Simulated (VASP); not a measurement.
# Tb (Im-3m) in VASP: single point with r2SCAN

Aim: the single point of Tb with r2SCAN.

Program: VASP 6.6.1. These are calculated values, not measurements. Logs are shortened: lines on timing, memory, paths and dates and some standing lists are left out, and cuts for length are marked.

### Step 1. The cell of the first run

It takes space group Im-3m (No. 229, cubic). The conventional cell has a = 3.992 Å, b = 3.992 Å, c = 3.992 Å, α = 90.00°, β = 90.00°, γ = 90.00°. Tb (site symmetry m-3m) has 14 Tb at 3.46 to 3.99 Å within 4.5 Å.

This isn't the form of Tb at room conditions, which is hcp.

### Step 2. Single point, r2SCAN, collinear spin, ferromagnetic start (31.81 Å³/atom)

Contents of POSCAR:

```
Tb
1.0
   -1.9959298024      1.9959298024      1.9959298024
    1.9959298024     -1.9959298024      1.9959298024
    1.9959298024      1.9959298024     -1.9959298024
Tb
1
Direct
    0.0000000000      0.0000000000      0.0000000000
```

Contents of INCAR.step1:

```
SYSTEM = Tb
PREC = Accurate
ENCUT = 520
ISMEAR = 0
SIGMA = 0.05
LREAL = .FALSE.
LASPH = .TRUE.
NELM = 150
ISPIN = 2
MAGMOM = 7.04
LMAXMIX = 6
NBANDS = 20
GGA = PE
ALGO = Normal
EDIFF = 1E-4
LWAVE = .TRUE.
LCHARG = .FALSE.
```

Contents of INCAR.step2:

```
SYSTEM = Tb
PREC = Accurate
ENCUT = 520
EDIFF = 1E-7
ISMEAR = 0
SIGMA = 0.05
LREAL = .FALSE.
LASPH = .TRUE.
NELM = 150
ALGO = Normal
ISIF = 2
LWAVE = .FALSE.
LCHARG = .TRUE.
ISPIN = 2
MAGMOM = 7.04
LORBIT = 11
LMAXMIX = 6
METAGGA = R2SCAN
LMIXTAU = .TRUE.
LELF = .TRUE.
LVHAR = .TRUE.
NBANDS = 20
ISTART = 1
```

Contents of KPOINTS:

```
regular mesh
0
G
  14 14 14
  0 0 0
```

Potentials or basis: VASP PAW PBE potentials, release 64 (Tb).

Started as:

```sh
$ cat potpaw_PBE.64/Tb/POTCAR > POTCAR
$ cp INCAR.step1 INCAR
$ mpirun -np 1 vasp_std > vasp.out
$ cp INCAR.step2 INCAR
$ mpirun -np 1 vasp_std > vasp.out
```

OUTCAR:

```text
SYSTEM = Tb
   PREC = Accurate
   ENCUT = 520
   EDIFF = 1E-7
   ISMEAR = 0
   LREAL = .FALSE.
   LASPH = .TRUE.
   NELM = 150
   ISIF = 2
   ISPIN = 2
   LORBIT = 11
   METAGGA = R2SCAN
   ISTART = 1

 ion  position               nearest neighbor table
   1  0.000  0.000  0.000-

  LATTYP: Found a body centered cubic cell.
 ALAT       =     3.9918596048

  Lattice vectors:

 A1 = (  -1.9959298024,   1.9959298024,   1.9959298024)
 A2 = (   1.9959298024,  -1.9959298024,   1.9959298024)
 A3 = (   1.9959298024,   1.9959298024,  -1.9959298024)

Analysis of symmetry for initial positions (statically):
=====================================================================
 Subroutine PRICEL returns:
 Original cell was already a primitive cell.

 Routine SETGRP: Setting up the symmetry group for a
 body centered cubic supercell.

 Subroutine GETGRP returns: Found 48 space group operations
 (whereof 48 operations were pure point group operations)
 out of a pool of 48 trial point group operations.

The static configuration has the point symmetry O_h .

Analysis of symmetry for dynamics (positions and initial velocities):
=====================================================================
 Subroutine PRICEL returns:
 Original cell was already a primitive cell.

 Routine SETGRP: Setting up the symmetry group for a
 body centered cubic supercell.

 Subroutine GETGRP returns: Found 48 space group operations
 (whereof 48 operations were pure point group operations)
 out of a pool of 48 trial point group operations.

The dynamic configuration has the point symmetry O_h .

Analysis of structural, dynamic, and magnetic symmetry:
=====================================================================
 Subroutine PRICEL returns:
 Original cell was already a primitive cell.

 Routine SETGRP: Setting up the symmetry group for a
 body centered cubic supercell.

 Subroutine GETGRP returns: Found 48 space group operations
 (whereof 48 operations were pure point group operations)
 out of a pool of 48 trial point group operations.

The overall configuration has the point symmetry O_h .

 Subroutine INISYM returns: Found 48 space group operations
 (whereof 48 operations are pure point group operations),
 and found     1 'primitive' translations

----------------------------------------------------------------------------------------

                                     Primitive cell

  volume of cell :      31.8050

  direct lattice vectors                    reciprocal lattice vectors
    -1.995929802  1.995929802  1.995929802     0.000000000  0.250509812  0.250509812
     1.995929802 -1.995929802  1.995929802     0.250509812  0.000000000  0.250509812
     1.995929802  1.995929802 -1.995929802     0.250509812  0.250509812  0.000000000

  length of vectors
     3.457051826  3.457051826  3.457051826     0.354274374  0.354274374  0.354274374

  position of ions in fractional coordinates (direct lattice)
     0.000000000  0.000000000  0.000000000

  ion indices of the primitive-cell ions
   primitive index   ion index
                 1           1

----------------------------------------------------------------------------------------

 KPOINTS: regular mesh

Automatic generation of k-mesh.
 Grid dimensions read from file:
 generate k-points for:   14   14   14

 Generating k-lattice:

  Cartesian coordinates                     Fractional coordinates (reciprocal lattice)
     0.000000000  0.017893558  0.017893558     0.071428571  0.000000000  0.000000000
     0.017893558  0.000000000  0.017893558     0.000000000  0.071428571  0.000000000
     0.017893558  0.017893558  0.000000000     0.000000000  0.000000000  0.071428571

  Length of vectors
     0.025305312  0.025305312  0.025305312

  Shift w.r.t. Gamma in fractional coordinates (k-lattice)
     0.000000000  0.000000000  0.000000000

 Subroutine IBZKPT returns following result:
 ===========================================

 Found    104 irreducible k-points:

 Following reciprocal coordinates:
            Coordinates               Weight
  0.000000  0.000000  0.000000      1.000000
  0.071429  0.000000  0.000000     12.000000
  0.142857  0.000000  0.000000     12.000000
  0.214286  0.000000  0.000000     12.000000
  0.285714  0.000000  0.000000     12.000000
  0.357143  0.000000  0.000000     12.000000
[... 16 lines left out ...]
  0.285714  0.285714  0.000000     24.000000
  0.357143  0.285714  0.000000     24.000000
 [... further k-points ...]
   k-points           NKPTS =    104   k-points in BZ     NKDIM =    104   number of bands    NBANDS=     20
   number of dos      NEDOS =    301   number of ions     NIONS =      1
   total plane-waves  NPLWV =  21952
   dimension x,y,z NGX =    28 NGY =   28 NGZ =   28
   dimension x,y,z NGXF=    56 NGYF=   56 NGZF=   56
   ions per type =               1
   NGX,Y,Z   is equivalent  to a cutoff of  13.46, 13.46, 13.46 a.u.
   NGXF,Y,Z  is equivalent  to a cutoff of  26.93, 26.93, 26.93 a.u.
 SYSTEM =  Tb
   PREC   = accura    normal or accurate (medium, high low for compatibility)
   ISTART =      1    job   : 0-new  1-cont  2-samecut
   ICHARG =      0    charge: 1-file 2-atom 10-const
   ISPIN  =      2    spin polarized calculation?
   LNONCOLLINEAR =      F non collinear calculations
   LSORBIT =      F    spin-orbit coupling
   LASPH  =      T    aspherical Exc in radial PAW
   ENCUT  =  520.0 eV  38.22 Ry    6.18 a.u.   6.43  6.43  6.43*2*pi/ulx,y,z
   NELM   =    150;   NELMIN=  2; NELMDL=  0     # of ELM steps
   EDIFF  = 0.1E-06   stopping-criterion for ELM
   LREAL  =      F    real-space projection
   EDIFFG = 0.1E-05   stopping-criterion for IOM
   NSW    =      0    number of steps for IOM
   IBRION =     -1    ionic relax: 0-MD 1-quasi-New 2-CG
   NFREE  =      0    steps in history (QN), initial steepest desc. (CG)
   ISIF   =      2    stress and relaxation
   ISYM   =      2    0-nonsym 1-usesym 2-fastsym
   POTIM  = 0.5000    time-step for ionic-motion
   TEBEG  =    0.0;   TEEND  =   0.0 temperature during run
   PSTRESS=    0.0 pullay stress
   NELECT =      19.0000    total number of electrons
   NUPDOWN=      -1.0000    fix difference up-down
   EMIN   =  10.00;   EMAX   =-10.00  energy-range for DOS
   EFERMI =   0.00;   METHOD = LEGACY
   ISMEAR =     0;   SIGMA  =   0.05  broadening in eV -4-tet -1-fermi 0-gaus
   EFERMI_NEDOS =   21; number of points for ismear=-14 and -15
   IALGO  =     38    algorithm
   IMIX   =      4    mixing-type and parameters
     AMIX     =   0.40;   BMIX     =  1.00
     AMIX_MAG =   1.60;   BMIX_MAG =  1.00
  volume/ion in A,a.u.               =      31.81       214.63
  Fermi-wavevector in a.u.,A,eV,Ry     =   1.378777  2.605511 25.865038  1.901027
  Thomas-Fermi vector in A             =   2.503808
   LORBIT       =     11    0 simple, 1 ext, 2 COOP (PROOUT), +10 PAW based schemes
   METAGGA = R2SCAN    functional components
   LHFCALC =     F    Hartree Fock is set to
   AEXX    =    0.0000 exact exchange contribution
   IVDW    =     0    specifies the selected vdW correction
   LEPSILON=     F    determine dielectric tensor
   LRPA    =     F    only Hartree local field effects (RPA)
 spin polarized calculation
 Gauss-broadening in eV      SIGMA  =   0.05
  energy-cutoff  :      520.00
  volume of cell :       31.81
 maximum number of plane-waves:       887
 NGX is ok and might be reduce to    28

 number of electron      18.9999990 magnetization       6.2052348

 Free energy of the ion-electron system (eV)
  ---------------------------------------------------
  ext. energy  EPLUGINS =         0.00000000
  ---------------------------------------------------
  free energy    TOTEN  =       -38.59274175 eV

  energy without entropy =      -38.57986422  energy(sigma->0) =      -38.58630298

 E-fermi :   3.0136     XC(G=0): -10.8909

 val. band max:        3.0129382881   @ k =  -0.2857   0.2857   0.0714
 cond. band min:       3.0141603158   @ k =   0.2857   0.2857   0.0714
 fundamental gap:      0.0012220277
 Fermi energy:         3.0136365575

 spin component 1

 k-point     1 :       0.0000    0.0000    0.0000
  band No.  band energies     occupation
      1     -45.3236      1.00000
      2     -20.8246      1.00000
      3     -20.8246      1.00000
      4     -20.8246      1.00000
      5      -2.4463      1.00000
      6      -2.4463      1.00000
[... 12 lines left out ...]
     19      14.2492      0.00000
     20      14.2492      0.00000

 k-point     2 :       0.0714    0.0000    0.0000
  band No.  band energies     occupation
      1     -45.3202      1.00000
      2     -20.8623      1.00000
      3     -20.8360      1.00000
      4     -20.8249      1.00000
      5      -2.4503      1.00000
      6      -2.4481      1.00000
[... 498 lines left out ...]
 k-point    24 :       0.3571    0.2857    0.0000
  band No.  band energies     occupation
      1     -45.2469      1.00000
      2     -21.3674      1.00000
      3     -21.2576      1.00000
      4     -20.9124      1.00000
      5      -2.5357      1.00000
      6      -2.5068      1.00000
[... 12 lines left out ...]
     19      12.8133      0.00000
     20      15.6067      0.00000

 [... further k-points ...]

 spin component 2

 k-point     1 :       0.0000    0.0000    0.0000
  band No.  band energies     occupation
      1     -42.0866      1.00000
      2     -18.5333      1.00000
      3     -18.5331      1.00000
      4     -18.5331      1.00000
      5      -1.7185      1.00000
      6       2.9121      0.99796
[... 12 lines left out ...]
     19      14.8904      0.00000
     20      14.8904      0.00000

 k-point     2 :       0.0714    0.0000    0.0000
  band No.  band energies     occupation
      1     -42.0822      1.00000
      2     -18.5804      1.00000
      3     -18.5467      1.00000
      4     -18.5336      1.00000
      5      -1.5550      1.00000
      6       2.9076      0.99865
[... 498 lines left out ...]
 k-point    24 :       0.3571    0.2857    0.0000
  band No.  band energies     occupation
      1     -41.9864      1.00000
      2     -19.2001      1.00000
      3     -19.0643      1.00000
      4     -18.6405      1.00000
      5       2.6745      1.00000
      6       2.9855      0.78657
[... 12 lines left out ...]
     19      14.0737      0.00000
     20      16.5914      0.00000

 [... further k-points ...]

------------------------ aborting loop because EDIFF is reached ----------------------------------------

  FORCE on cell =-STRESS in cart. coord.  units (eV):
  Direction    XX          YY          ZZ          XY          YZ          ZX
  --------------------------------------------------------------------------------------
  -------------------------------------------------------------------------------------
  Total       -0.0641668     -0.0641668     -0.0641668     -0.0000000      0.0000000     -0.0000000
  in kB       -3.2324018     -3.2324018     -3.2324018     -0.0000000      0.0000000     -0.0000000
  external PRESSURE =      -3.2324018 kB  Pullay stress =       0.0000000 kB

 VOLUME and BASIS-vectors are now :
 -----------------------------------------------------------------------------
  energy-cutoff  :      520.00
  volume of cell :       31.81
      direct lattice vectors                 reciprocal lattice vectors
    -1.995929802  1.995929802  1.995929802     0.000000000  0.250509812  0.250509812
     1.995929802 -1.995929802  1.995929802     0.250509812  0.000000000  0.250509812
     1.995929802  1.995929802 -1.995929802     0.250509812  0.250509812  0.000000000

 POSITION                                       TOTAL-FORCE (eV/Angst)
 -----------------------------------------------------------------------------------
      0.00000      0.00000      0.00000         0.000000      0.000000     -0.000000
 -----------------------------------------------------------------------------------
    total drift:                                0.000000     -0.000000      0.000000

  FREE ENERGIE OF THE ION-ELECTRON SYSTEM (eV)
  ---------------------------------------------------
  free  energy   TOTEN  =       -38.5927417488 eV

  energy  without entropy=      -38.5798642154  energy(sigma->0) =      -38.58630298

 total charge

# of ion       s       p       d       f       tot
--------------------------------------------------
    1        2.086   5.601   0.539   8.021  16.246

 magnetization (x)

# of ion       s       p       d       f       tot
--------------------------------------------------
    1       -0.004  -0.067   0.126   5.815   5.871
```

Run time: 11 min. Hardware: 1 thread of AMD EPYC 9R45 (Zen 5), shared host; peak memory 0.24 GiB.

Results:

| Quantity | Value |
| --- | --- |
| Free energy | -38.5927 eV |
| Pressure | -0.3 GPa |
| Net moment | 6.21 μB per cell |
| Site moments | Tb +5.87 μB |
| Valence electrons inside the program's atomic spheres | Tb 16.25 |

Levels at points of the mesh, in eV from the Fermi level:
Spin up:
```
           k point  band 11  band 12  band 13  band 14  band 15  band 16
(0.00, 0.00, 0.00)    -5.14    -5.14     1.78     1.78     1.78     3.92
(0.50, 0.00, 0.00)    -5.03    -2.46     0.01     1.02     3.91     4.68
(0.50, 0.50, 0.50)    -5.00    -2.01    -2.01     6.08     6.08     6.08
```
Spin down:
```tsv
k point	band 2	band 3	band 4	band 5	band 6	band 7	band 8	band 9	band 10	band 11
(0.00, 0.00, 0.00)	-21.55	-21.55	-21.55	-4.73	-0.10	-0.10	-0.10	1.39	1.39	1.39
(0.50, 0.00, 0.00)	-22.42	-21.81	-21.56	-1.77	-0.02	0.06	0.13	0.86	1.17	1.27
(0.50, 0.50, 0.50)	-22.13	-22.13	-22.13	-1.46	-1.46	0.21	0.21	0.21	1.19	1.19
```

Caveat: the magnetic or orbital state may not be the lowest; the PAW data sets were made with another functional, which shifts forces and pressure a little; spin-orbit coupling is left out, which moves the levels of the heavy elements; semilocal functionals describe open f shells poorly, which spoils levels, moments and volumes. The state reached can hang on the start; a lower one may exist.
